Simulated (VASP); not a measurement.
Hf2TiB2:

```
Hf Ti B
1.0
     3.77152    0.00000    0.00000
    -1.88576    3.26624    0.00000
     0.00000    0.00000    6.21507
Hf Ti B
2 1 2
Cartesian
  0.0000 2.1775 3.8533
  1.8858 1.0887 2.3617
  0.0000 0.0000 0.0000
  0.0000 2.1775 1.6159
  1.8858 1.0887 4.5992
```

The cell was generated, and may not be a known phase.

```yaml
Program: VASP 6.6.1
Task: relaxation of cell and atoms
Functional: PBE
Potentials_or_basis: VASP PAW PBE potentials, release 64 (Hf_pv, Ti_sv, B)
Cutoff: 640 eV
k_mesh: 6 × 6 × 4
Occupations: gaussian, width 0.1 eV
Spin: no spin polarisation
```

At the start: pressure 10.7 GPa; volume 15.31 Å³/atom.

**Question.** How do energy, volume and symmetry change on relaxing?

**Answer.** Over 27 steps the energy falls by 692.2 meV/atom and the volume is 15.25 Å³/atom (-0.4 %); space group P-3m1 (No. 164, to 0.1 Å) before and after.

The path:
| step | energy change (eV) | largest force (eV/Å) | pressure (GPa) | volume (Å³) |
| --- | --- | --- | --- | --- |
| 1 | 0.0000 | 6.2705 | 10.72 | 76.56 |
| 2 | -1.7840 | 1.2864 | -12.89 | 88.38 |
| 3 | -1.9045 | 1.4320 | -9.98 | 85.20 |
| 4 | -2.3924 | 1.9246 | 4.50 | 75.35 |
| 5 | -2.3939 | 1.9031 | 3.69 | 75.75 |
| 6 | -2.7680 | 0.9416 | 3.22 | 74.13 |
| 7 | -2.8585 | 0.1521 | 3.35 | 72.82 |
| 8 | -2.8822 | 0.2777 | -2.98 | 76.34 |
| 9 | -2.8884 | 0.2397 | -1.10 | 75.21 |
| 10 | -2.9407 | 0.1188 | -1.21 | 75.93 |
| 11 | -3.0609 | 0.8407 | -1.24 | 77.60 |
| 12 | -3.1503 | 1.4481 | -1.30 | 80.22 |
| 13 | -3.1693 | 1.3554 | -1.37 | 79.55 |
| 14 | -3.1837 | 1.3164 | -1.58 | 79.72 |
| 15 | -3.2142 | 1.1880 | -2.18 | 80.19 |
| 16 | -3.2376 | 0.9066 | -3.19 | 80.99 |
| 17 | -3.2710 | 0.8835 | -2.68 | 80.44 |
| 18 | -3.3537 | 0.8092 | -0.99 | 78.81 |
| 19 | -3.4277 | 0.5454 | 3.09 | 75.61 |
| 20 | -3.4526 | 0.1474 | 0.59 | 76.38 |
| 21 | -3.4540 | 0.0601 | -0.09 | 76.60 |
| 22 | -3.4554 | 0.0614 | -0.11 | 76.58 |
| 23 | -3.4587 | 0.0681 | -0.10 | 76.51 |
| 24 | -3.4589 | 0.0865 | -0.07 | 76.37 |
| 25 | -3.4600 | 0.0773 | -0.08 | 76.44 |
| 26 | -3.4606 | 0.0438 | 0.07 | 76.34 |
| 27 | -3.4609 | 0.0266 | 0.23 | 76.24 |

Final structure:
```xyz
5
Lattice="3.3662 0.0000 0.0000 -1.6831 2.9152 0.0000 0.0000 0.0000 7.7693" Properties=species:S:1:pos:R:3 pbc="T T T"
Hf    0.0000    1.9435    5.2299
Hf    1.6831    0.9717    2.5393
Ti    0.0000    0.0000    0.0000
B     0.0000    1.9435    1.2690
B     1.6831    0.9717    6.5003
```

Caveat: a cell axis changed by over 15 % at a fixed basis, so the end point is rough.

The PBE cell relaxation behind this (5 atoms in its input) needed 4.6 min of wall time on 8 MPI ranks of Intel Xeon Platinum 8488C (Sapphire Rapids). Launch command: `mpirun -np 8 vasp_std > vasp.out`. The host was shared with other jobs.
